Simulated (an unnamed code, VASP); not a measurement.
Two plane-wave programs on Zn4O

The input INCAR:

```
PREC = Accurate
ENCUT = 520
EDIFF = 1E-6
ISMEAR = 0
SIGMA = 0.1
LREAL = F
LASPH = T
NELM = 150
ALGO = Normal
ISIF = 2
LWAVE = F
LCHARG = F
ISPIN = 2
MAGMOM = 0 0 0 0 0 0 0 0 1 1
LORBIT = 11
GGA = PE
NBANDS = 69
```

Contents of KPOINTS:

```
regular mesh
0
Gamma
  4 4 4
```

File POSCAR:

```
Zn4O
1.0
    0.0000000000      4.1982631500      4.1982631500
    4.1982631500      0.0000000000      4.1982631500
    4.1982631500      4.1982631500      0.0000000000
Zn O
8 2
Direct
    0.3838792200      0.3838792200      0.3838792200
    0.3838792200      0.3838792200      0.8483623500
    0.3838792200      0.8483623500      0.3838792200
    0.8483623500      0.3838792200      0.3838792200
    0.8661207800      0.8661207800      0.4016376500
    0.8661207800      0.8661207800      0.8661207800
    0.8661207800      0.4016376500      0.8661207800
    0.4016376500      0.8661207800      0.8661207800
    0.0000000000      0.0000000000      0.0000000000
    0.2500000000      0.2500000000      0.2500000000
```

Input for the unnamed code:

```yaml
crystal:
  lattice:
    - [0.0, 4.19826315, 4.19826315]
    - [4.19826315, 0.0, 4.19826315]
    - [4.19826315, 4.19826315, 0.0]
  atoms:
    - { symbol: Zn, position: [0.38387922, 0.38387922, 0.38387922] }
    - { symbol: Zn, position: [0.38387922, 0.38387922, 0.84836235] }
    - { symbol: Zn, position: [0.38387922, 0.84836235, 0.38387922] }
    - { symbol: Zn, position: [0.84836235, 0.38387922, 0.38387922] }
    - { symbol: Zn, position: [0.86612078, 0.86612078, 0.40163765] }
    - { symbol: Zn, position: [0.86612078, 0.86612078, 0.86612078] }
    - { symbol: Zn, position: [0.86612078, 0.40163765, 0.86612078] }
    - { symbol: Zn, position: [0.40163765, 0.86612078, 0.86612078] }
    - { symbol: O, position: [0.0, 0.0, 0.0], spin: 1.0 }
    - { symbol: O, position: [0.25, 0.25, 0.25], spin: 1.0 }
basis:
  ecutwfc: 420
kpoints:
  mp_grid: { grid: [4, 4, 4] }
hamiltonian:
  xc: pbe
scf:
  occupations: { method: gaussian, width: 0.1 }
  lower_state_search: "off"
output:
  forces: true
  stress: true
  eigenvalues: true
  populations: true
magnetization:
  spin_polarized: true
```

Alike in both runs: task single point; functional PBE; k mesh 4 × 4 × 4; occupations gaussian, width 0.1 eV; collinear spin.

|  | VASP | unnamed code |
| --- | --- | --- |
| version | VASP 6.6.1 | unnamed code |
| potentials or method | VASP PAW PBE potentials, release 64 (Zn, O) | scalar-relativistic, plane waves, PAW |
| plane-wave cutoff (eV) | 520 | 420 |
| valence electrons in the cell | 108 | 108 |

VASP gave:

- gap on the k mesh at the Fermi level (eV): none
- pressure (GPa): 3.2
- rms of the force components (eV/Å): 0.519
- net moment per atom (μB): 0.00

Q: Estimate the unnamed code's values.

A: gap on the k mesh at the Fermi level (eV): none; pressure (GPa): 2.7; rms of the force components (eV/Å): 0.482; net moment per atom (μB): 0.00.

Atom by atom the forces differ by 0.037 eV/Å (rms over components). A gap of «none» marks a metal or a gap that the smearing closes. With one functional, cell and mesh, what is left measures potentials, basis and numerics. The unnamed code's warnings: seeded moment not kept.

Run times:

- unnamed code: 56 s of wall time on 1 thread of an Intel Xeon at 2.5 GHz (Skylake/Cascade Lake), started by `dft run input.yaml --threads 1 --pin off --max-ram 2560MiB --backend cpu --events-out ev --progress --plain --runs-dir out`.

Each run was timed once on a host shared with other jobs, which can slow it. A time includes anything else that the run computed. The unnamed code was a development build.
